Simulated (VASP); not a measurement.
Wanted: the native input for a VASP 6.6.1 run.

```
Task                   : single point
Functional             : PBE
Potentials or basis    : VASP PAW PBE potentials, release 64 (Sc_sv, Be)
Cutoff                 : 600 eV
k mesh                 : 8 × 8 × 8
Occupations            : gaussian, width 0.1 eV
Spin                   : no spin polarisation
Dipole correction      : no
Further INCAR settings : ALGO = Normal; EDIFF = 1e-06; NBANDS = 16
```

The structure of ScBe3 lies in POSCAR:

```
ScBe3
1.0
   -1.6782493022      1.6782493022      3.7488166232
    1.6782493022     -1.6782493022      3.7488166232
    1.6782493022      1.6782493022     -3.7488166232
Sc Be
1 3
Direct
    0.0000000000      0.0000000000      0.0000000000
    0.5000000000      0.5000000000      0.0000000000
    0.2500000000      0.7500000000      0.5000000000
    0.7500000000      0.2500000000      0.5000000000
```

One way to write it, as run:

INCAR

```
SYSTEM = ScBe3
ALGO = Normal
EDIFF = 1E-6
ENCUT = 600
GGA = PE
GGA_COMPAT = .FALSE.
ISIF = 2
ISMEAR = 0
LASPH = .TRUE.
LCHARG = .TRUE.
LELF = .TRUE.
LREAL = .FALSE.
LVHAR = .TRUE.
LWAVE = .FALSE.
NBANDS = 16
NELM = 120
PREC = Accurate
SIGMA = 0.1
```

KPOINTS

```
k-points
0
G
  8 8 8
  0 0 0
```

Potentials or basis: VASP PAW PBE potentials, release 64 (Sc_sv, Be).

Command:

```sh
$ cat potpaw_PBE.64/Sc_sv/POTCAR potpaw_PBE.64/Be/POTCAR > POTCAR
$ mpirun -np 1 vasp_std > vasp.out
```

Results of the run:

```yaml
Pressure: 23.9 GPa
Band_gap_on_the_k_mesh: zero (an odd number of electrons rules out a gap without spin polarisation)
```

Caveat: the stress differs along the axes, from -5 to 38 GPa.

Wall time 56 s on 1 thread of Intel Xeon 8481C, with other jobs on the host, peak memory 0.23 GiB.
